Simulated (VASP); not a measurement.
A run of VASP 6.6.1 is set up as follows.

File INCAR:

```
ALGO = Normal ; EDIFF = 1E-6
ENCUT = 500 ; GGA = PS
GGA_COMPAT = F ; ISIF = 2
ISMEAR = 0 ; LASPH = T
LCHARG = F ; LREAL = F
LWAVE = F ; NBANDS = 16
NELM = 120 ; PREC = Accurate
SIGMA = 0.1
```

The input KPOINTS:

```
k-points
0
Gamma
  12 12 12
```

The input POSCAR:

```
HgTe
1.0
    0.0000000000      3.2547728861      3.2547728861
    3.2547728861      0.0000000000      3.2547728861
    3.2547728861      3.2547728861      0.0000000000
Hg Te
1 1
Direct
    0.0000000000      0.0000000000      0.0000000000
    0.2500000000      0.2500000000      0.2500000000
```

Potentials or basis: VASP PAW PBE potentials, release 64 (Hg, Te).

Command:

```console
$ cat potpaw_PBE.64/Hg/POTCAR potpaw_PBE.64/Te/POTCAR > POTCAR
$ mpirun -np 1 vasp_std > vasp.out
```

Problem. Predict the band gap on the k mesh.

Solution. Zero (filled and empty bands touch).

Problem. Predict the pressure.

Solution. 0.1 GPa.

Caveat: semilocal functionals underestimate gaps, and a narrow one can read as zero; the PAW data sets were made with another functional, which shifts forces and pressure a little; spin-orbit coupling is left out, which moves the levels of the heavy elements.

Run time: the PBEsol single point behind this (2 atoms in its input) took 2.1 min (wall time) on one MPI rank of Intel Xeon (Emerald Rapids). The host was shared with other jobs.
